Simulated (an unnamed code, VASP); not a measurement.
**Two plane-wave programs on Zn**

File INCAR:

```
SYSTEM = Zn
  ALGO = Normal
  EDIFF = 1E-6
  ENCUT = 520
  GGA = CA
  ISIF = 2
  ISMEAR = -1
  LASPH = .TRUE.
  LCHARG = .FALSE.
  LREAL = .FALSE.
  LWAVE = .FALSE.
  NBANDS = 19
  NELM = 80
  PREC = Accurate
  SIGMA = 0.1
```

Contents of KPOINTS:

```
k-points
0
G
  17 17 9
  0 0 0
```

Contents of POSCAR:

```
Zn
1.0
   -1.8277512809      1.5297341981      1.2268689325
    1.5297341981     -1.8277512809      1.2268689325
    3.0991555878      3.0991555878     -1.7726877655
Zn
2
Direct
    0.9505988317      0.0494011683      1.0000000000
    0.7994011683      0.2005988317      0.5000000000
```

Input for the unnamed code:

```yaml
crystal:
  lattice:
    - [-1.8277512809, 1.5297341981, 1.2268689325]
    - [1.5297341981, -1.8277512809, 1.2268689325]
    - [3.0991555878, 3.0991555878, -1.7726877655]
  atoms:
    - { symbol: Zn, position: [0.9505988317, 0.0494011683, 1.0] }
    - { symbol: Zn, position: [0.7994011683, 0.2005988317, 0.5] }
hamiltonian:
  xc: lda
  pseudopotentials:
    kind: paw
    paw:
      Zn: "pseudopotentials/Zn.paw"
basis:
  ecutwfc: 420
  fft_grid_basis: typed
kpoints:
  mp_grid: { grid: [17, 17, 9], shift: [0, 0, 0] }
magnetization:
  spin_polarized: false
scf:
  occupations: { method: fermi_dirac, width: 0.1 }
  lower_state_search: "off"
output:
  stress: true
```

Alike in both runs: task single point; functional LDA; k mesh 17 × 17 × 9; occupations fermi-dirac, width 0.1 eV; no spin polarisation.

|  | VASP | unnamed code |
| --- | --- | --- |
| version | VASP 6.6.1 | unnamed code |
| potentials or method | VASP PAW LDA potentials, release 64 (Zn) | plane waves (420 eV) with PAW, scalar-relativistic |
| plane-wave cutoff (eV) | 520 | 420 |
| valence electrons in the cell | 24 | 24 |

|  | VASP | unnamed code | unnamed code less VASP |
| --- | --- | --- | --- |
| pressure (GPa) | 19.5 | 18.4 | -1.10 |
| traceless stress, the component that is largest in VASP (GPa) | 4.37 | 4.26 | -0.110 |

The unnamed code warns that its potentials were made for another functional, while VASP's fit it. LDA's correlation is that of Perdew and Zunger in VASP and of Perdew and Wang (1992) in the unnamed code.

Cost of the runs:

- unnamed code: 5.8 s of wall time on 2 threads of an Intel Xeon Platinum 8375C (Ice Lake).

Each time is that of a single run on a shared host, so it is rough. A run may also have computed things that aren't shown. The unnamed code was a development build.
